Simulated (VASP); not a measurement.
# Li8Cl7 (a cell with a defect) in VASP: single point with PBE

Aim: the single point of Li8Cl7 (a cell with a defect) with PBE.

Everything below comes from runs of VASP 6.6.1. Logs are shortened: lines on timing, memory, paths and dates and some standing lists are left out, and cuts for length are marked.

## Step 1: The cell of the first run

The cell holds a defect, 15 atoms: a = 7.414 Å, b = 7.414 Å, c = 7.851 Å, α = 105.35°, β = 105.35°, γ = 116.06°.

## Step 2: Single point, PBE

INCAR

```
PREC     = Accurate       # precision mode
ENCUT    = 520            # plane-wave cutoff, eV
EDIFF    = 1E-6           # SCF threshold, eV
ISMEAR   = 0              # smearing method
SIGMA    = 0.05           # smearing width, eV
LREAL    = Auto         
LASPH    = True           # aspherical terms in the spheres
NELM     = 80             # most SCF steps
ALGO     = Normal         # electronic algorithm
ISIF     = 2              # what is computed and relaxed
LWAVE    = False          # write WAVECAR
LCHARG   = True           # write CHGCAR
GGA      = PE             # functional
LELF     = True           # ELF
LVHAR    = True         
NBANDS   = 50             # bands
```

KPOINTS

```
Automatic mesh
0
Gamma
  4 4 4
```

POSCAR

```
Li8Cl7
1.0
   -1.9626901213      3.3994790095     -6.2893910683
   -1.9626901213      3.3994790095      6.2893910683
    7.8507604851      0.0000000001      0.0000000000
Li Cl
8 7
Direct
    0.6825711645      0.5968584151      0.3336394992
    0.2223653302      0.1057367104      0.3511032643
    0.7278392017      0.6032327030      0.8334769212
    0.2312130460      0.0986895646      0.8536847618
    0.1164928456      0.5478474824      0.1608655876
    0.6559945636      0.0227823883      0.1575573246
    0.1543058707      0.5145563266      0.6519280822
    0.6516037742      0.0306031149      0.6603735692
    0.4249161147      0.9303459672      0.3265921187
    0.9229089601      0.4222298059      0.8180558533
    0.4234721285      0.9092817986      0.8251162393
    0.8319508682      0.8163119933      0.1733113930
    0.2916206669      0.3416134240      0.1912545030
    0.8358220523      0.8335199216      0.6712744595
    0.3394144130      0.3250106338      0.6862109073
```

Potentials or basis: VASP PAW PBE potentials, release 64 (Li_sv, Cl).

The run is started by

```
$ cat potpaw_PBE.64/Li_sv/POTCAR potpaw_PBE.64/Cl/POTCAR > POTCAR
$ mpirun -np 1 vasp_std > vasp.out
```

OUTCAR:

```text
PREC = Accurate
   ENCUT = 520
   EDIFF = 1E-6
   ISMEAR = 0
   LREAL = Auto
   LASPH = True
   NELM = 80
   ISIF = 2
   GGA = PE

 ion  position               nearest neighbor table
   1  0.683  0.597  0.334-  13 2.36  14 2.36  12 2.39
   2  0.222  0.106  0.351-  15 2.37  13 2.37   9 2.39  12 2.40
   3  0.728  0.603  0.833-  10 2.37  15 2.37  14 2.38  12 2.41
   4  0.231  0.099  0.854-  15 2.39  14 2.39  11 2.41  13 2.57
   5  0.116  0.548  0.161-  10 2.37   9 2.40  13 2.42
   6  0.656  0.023  0.158-  11 2.38   9 2.41  12 2.41
   7  0.154  0.515  0.652-  15 2.37  11 2.39  10 2.40
   8  0.652  0.031  0.660-  10 2.38  14 2.40  11 2.40   9 2.40
   9  0.425  0.930  0.327-   2 2.39   5 2.40   8 2.40   6 2.41
  10  0.923  0.422  0.818-   3 2.37   5 2.37   8 2.38   7 2.40
  11  0.423  0.909  0.825-   6 2.38   7 2.39   8 2.40   4 2.41
  12  0.832  0.816  0.173-   1 2.39   2 2.40   3 2.41   6 2.41
  13  0.292  0.342  0.191-   1 2.36   2 2.37   5 2.42   4 2.57
  14  0.836  0.834  0.671-   1 2.36   3 2.38   4 2.39   8 2.40
  15  0.339  0.325  0.686-   2 2.37   7 2.37   3 2.37   4 2.39

  LATTYP: Found a face centered orthorhombic cell.
 ALAT       =     7.8507604850
 B/A-ratio  =     1.6022374088
 C/A-ratio  =     1.7320508076

  Lattice vectors:

 A1 = (   5.8880703638,   3.3994790096,   6.2893910683)
 A2 = (   3.9253802425,   6.7989580191,   0.0000000000)
 A3 = (  -1.9626901213,   3.3994790095,   6.2893910683)

Analysis of symmetry for initial positions (statically):
=====================================================================
 Subroutine PRICEL returns:
 Original cell was already a primitive cell.

 Routine SETGRP: Setting up the symmetry group for a
 face centered orthorhombic supercell.

 Subroutine GETGRP returns: Found  1 space group operations
 (whereof  1 operations were pure point group operations)
 out of a pool of  8 trial point group operations.

The static configuration has the point symmetry C_1 .

Analysis of symmetry for dynamics (positions and initial velocities):
=====================================================================
 Subroutine PRICEL returns:
 Original cell was already a primitive cell.

 Routine SETGRP: Setting up the symmetry group for a
 face centered orthorhombic supercell.
[... 143 lines left out ...]
   NUPDOWN=      -1.0000    fix difference up-down
   EMIN   =  10.00;   EMAX   =-10.00  energy-range for DOS
   EFERMI =   0.00;   METHOD = LEGACY
   ISMEAR =     0;   SIGMA  =   0.05  broadening in eV -4-tet -1-fermi 0-gaus
   EFERMI_NEDOS =   21; number of points for ismear=-14 and -15
   IALGO  =     38    algorithm
   IMIX   =      4    mixing-type and parameters
     AMIX     =   0.40;   BMIX     =  1.00
     AMIX_MAG =   1.60;   BMIX_MAG =  1.00
  volume/ion in A,a.u.               =      22.38       151.03
  Fermi-wavevector in a.u.,A,eV,Ry     =   0.984453  1.860346 13.186049  0.969147
  Thomas-Fermi vector in A             =   2.115687
   LORBIT       =      0    0 simple, 1 ext, 2 COOP (PROOUT), +10 PAW based schemes
   GGA     = PE    functional components
   LHFCALC =     F    Hartree Fock is set to
   AEXX    =    0.0000 exact exchange contribution
   IVDW    =     0    specifies the selected vdW correction
   LEPSILON=     F    determine dielectric tensor
   LRPA    =     F    only Hartree local field effects (RPA)
 non-spin polarized calculation
 Gauss-broadening in eV      SIGMA  =   0.05
  energy-cutoff  :      520.00
  volume of cell :      335.71
 maximum number of plane-waves:      9073
   NGX = 27   NGY = 27   NGZ = 29

 number of electron      73.0000001 magnetization

 Free energy of the ion-electron system (eV)
  ---------------------------------------------------
  ext. energy  EPLUGINS =         0.00000000
  ---------------------------------------------------
  free energy    TOTEN  =       -52.67749514 eV

  energy without entropy =      -52.66874187  energy(sigma->0) =      -52.67311851

 E-fermi :   3.0637     XC(G=0):  -7.3622

 val. band max:        3.0582153856   @ k =  -0.2500   0.5000   0.0000
 cond. band min:       3.0711893412   @ k =   0.5000  -0.2500  -0.2500
 fundamental gap:      0.0129739556
 Fermi energy:         3.0636693274

 k-point     1 :       0.0000    0.0000    0.0000
  band No.  band energies     occupation
      1     -44.8806      2.00000
      2     -44.8685      2.00000
      3     -44.8487      2.00000
      4     -44.8242      2.00000
      5     -44.8184      2.00000
      6     -44.6967      2.00000
[... 1213 lines left out ...]
     47       7.5509      0.00000
     48       7.6721      0.00000

 [... further k-points ...]

 [bands above 48 left out]

------------------------ aborting loop because EDIFF is reached ----------------------------------------

  FORCE on cell =-STRESS in cart. coord.  units (eV):
  Direction    XX          YY          ZZ          XY          YZ          ZX
  --------------------------------------------------------------------------------------
  -------------------------------------------------------------------------------------
  Total       -0.7716214     -0.5763194     -0.7539523     -0.1855484      0.0706499     -0.2789372
  in kB       -3.6825796     -2.7504966     -3.5982535     -0.8855339      0.3371784     -1.3312336
  external PRESSURE =      -3.3437766 kB  Pullay stress =       0.0000000 kB

 VOLUME and BASIS-vectors are now :
 -----------------------------------------------------------------------------
  energy-cutoff  :      520.00
  volume of cell :      335.71
      direct lattice vectors                 reciprocal lattice vectors
    -1.962690121  3.399479009 -6.289391068    -0.000000000  0.147081361 -0.079498952
    -1.962690121  3.399479009  6.289391068    -0.000000000  0.147081361  0.079498952
     7.850760485  0.000000000  0.000000000     0.127376195  0.073540681  0.000000000

 POSITION                                       TOTAL-FORCE (eV/Angst)
 -----------------------------------------------------------------------------------
      0.10820      4.34939     -0.53908        -0.017584      0.053728     -0.056617
      2.11246      1.11538     -0.73352        -0.021433     -0.008614      0.011903
      3.93095      4.52495     -0.78370         0.012204      0.001717      0.018888
      6.05458      1.12150     -0.83349         0.039297      0.038642      0.084263
     -0.04098      2.25841      2.71296         0.031334     -0.012599     -0.114711
     -0.09528      2.30749     -3.98252         0.032947     -0.024341      0.020061
      3.80536      2.27378      2.26576         0.062976      0.002623      0.064007
      3.84547      2.31915     -3.90572         0.023570     -0.019472      0.013397
     -0.09596      4.60718      3.17885         0.032029     -0.027889     -0.005418
      3.78227      4.57277     -3.14897         0.040812     -0.013983      0.014318
      3.86201      4.53067      3.05545         0.027801      0.008582      0.058662
     -1.87440      5.60323     -0.09836        -0.009971      0.008010      0.039830
      0.25865      2.15267      0.31442        -0.223555      0.006411     -0.211552
      1.99361      5.67489     -0.01448         0.005925     -0.010290      0.012645
      4.08322      2.25870     -0.09059        -0.036352     -0.002526      0.050325
 -----------------------------------------------------------------------------------
    total drift:                                0.002728     -0.001807     -0.000618

  FREE ENERGIE OF THE ION-ELECTRON SYSTEM (eV)
  ---------------------------------------------------
  free  energy   TOTEN  =       -52.6774951424 eV

  energy  without entropy=      -52.6687418744  energy(sigma->0) =      -52.67311851
```

OSZICAR:

```text
N       E                     dE             d eps       ncg     rms          rms(c)
DAV:   1     0.642538013975E+03    0.64254E+03   -0.29762E+04  3600   0.139E+03
DAV:   2     0.450829930106E+02   -0.59746E+03   -0.56337E+03  4280   0.335E+02
DAV:   3    -0.424763995417E+02   -0.87559E+02   -0.87090E+02  4750   0.118E+02
DAV:   4    -0.517660275520E+02   -0.92896E+01   -0.92331E+01  6776   0.397E+01
DAV:   5    -0.536236778756E+02   -0.18577E+01   -0.18570E+01  5416   0.106E+01    0.682E+00
DAV:   6    -0.526106436523E+02    0.10130E+01   -0.25288E+00  4576   0.569E+00    0.498E+00
DAV:   7    -0.525976420400E+02    0.13002E-01   -0.83376E-01  5904   0.263E+00    0.286E+00
DAV:   8    -0.526683581866E+02   -0.70716E-01   -0.16720E-01  4784   0.153E+00    0.520E-01
DAV:   9    -0.526715122979E+02   -0.31541E-02   -0.23994E-02  5696   0.460E-01    0.244E-01
DAV:  10    -0.526772126636E+02   -0.57004E-02   -0.76261E-03  4312   0.320E-01    0.362E-02
DAV:  11    -0.526774422222E+02   -0.22956E-03   -0.40482E-04  5304   0.761E-02    0.245E-02
DAV:  12    -0.526774852316E+02   -0.43009E-04   -0.66780E-05  4352   0.323E-02    0.915E-03
DAV:  13    -0.526774937934E+02   -0.85618E-05   -0.96115E-06  4400   0.121E-02    0.682E-03
DAV:  14    -0.526774954452E+02   -0.16518E-05   -0.48171E-06  3984   0.979E-03    0.308E-03
DAV:  15    -0.526774951424E+02    0.30279E-06   -0.86566E-07  3552   0.393E-03
   1 F= -.52677495E+02 E0= -.52673119E+02  d E =-.875327E-02
```

Wall time 27 min (1 thread of Oxide Virtual Turin-like, shared host); peak memory 0.59 GiB.

What came out:

```yaml
Free_energy: -52.6775 eV
Largest_force: 0.308 eV/Å
Band_gap_on_the_k_mesh: zero (an odd number of electrons rules out a gap without spin polarisation)
```

Forces in eV/Å, atoms in the order of the input:
```
Li  -0.018  0.054 -0.057
Li  -0.021 -0.009  0.012
Li   0.012  0.002  0.019
Li   0.039  0.039  0.084
Li   0.031 -0.013 -0.115
Li   0.033 -0.024  0.020
Li   0.063  0.003  0.064
Li   0.024 -0.019  0.013
Cl   0.032 -0.028 -0.005
Cl   0.041 -0.014  0.014
Cl   0.028  0.009  0.059
Cl  -0.010  0.008  0.040
Cl  -0.224  0.006 -0.212
Cl   0.006 -0.010  0.013
Cl  -0.036 -0.003  0.050
```

Levels at points of the mesh, in eV from the Fermi level:
```tsv
k point	band 34	band 35	band 36	band 37	band 38	band 39
(0.00, 0.00, 0.00)	-4.94	-4.93	-4.88	-0.58	1.78	2.43
(0.50, 0.00, 0.00)	-5.09	-5.07	-5.02	0.09	1.51	2.45
(0.00, 0.50, 0.50)	-5.11	-5.06	-5.00	0.04	1.59	2.43
(0.00, 0.50, 0.00)	-5.10	-5.08	-5.04	0.04	1.69	2.32
(0.50, 0.00, 0.50)	-5.11	-5.03	-5.01	0.07	1.77	2.35
(0.50, 0.50, 0.00)	-5.08	-5.04	-4.98	-0.02	1.61	2.38
(0.00, 0.00, 0.50)	-5.05	-4.98	-4.93	-0.10	1.60	2.61
(0.50, 0.50, 0.50)	-5.24	-5.21	-5.20	0.23	1.78	2.13
```

Caveat: the cutoff is under 1.25 times the usual one of these potentials, so pressure, stress and relaxed cells hold a basis-set (Pulay) error; an odd number of electrons without spin polarisation forces a metal; a magnetic or distorted state may lie lower.
